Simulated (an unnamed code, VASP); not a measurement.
InSb in VASP and in the unnamed code

```
In Sb
1.0
     2.70895   -3.86144    0.00000
     2.70895    3.86144    0.00000
     0.00000    0.00000    5.82712
In Sb
2 2
Direct
  0.24543 0.75457 0.42500
  0.75457 0.24543 0.92500
  0.38003 0.61997 0.92500
  0.61997 0.38003 0.42500
```

Alike in both runs: functional PBE; k mesh 2 × 2 × 1; occupations gaussian, width 0.1 eV; no spin polarisation.

The unnamed code relaxed the structure, and its values are those at the end. VASP's run is a single point on that final structure, the one shown.

```csv
,VASP,unnamed code
version,VASP 6.6.1,unnamed code
potentials or method,"VASP PAW PBE potentials, release 64 (In_d, Sb), cutoff 500 eV","scalar-relativistic, plane waves, PAW"
valence electrons in the cell,36,56
```

|  | VASP | unnamed code | unnamed code less VASP |
| --- | --- | --- | --- |
| gap on the k mesh at the Fermi level (eV) | none | none | - |
| pressure (GPa) | 0.0 | 0.0 | +0.05 |

A gap of «none» marks a metal or a gap that the smearing closes. With one functional, cell and mesh, what is left measures potentials, basis and numerics. VASP's potentials hold 36 valence electrons a cell and the unnamed code's 56, so a difference there can come from the potentials and not from the codes.

The k mesh is coarse, so the values compare programs but aren't converged. Spin-orbit coupling is off throughout.

Time and hardware:

- unnamed code: 13 s of wall time on 1 thread of an Intel Xeon 6975P-C (Granite Rapids), started by `dft run input.yaml --threads 1 --pin off --max-ram 2560MiB --backend cpu --events-out ev --progress --plain --runs-dir out`.

Each run was timed once on a host shared with other jobs, which can slow it. The unnamed code's time covers its whole relaxation, of 18 steps. The unnamed code was a development build.
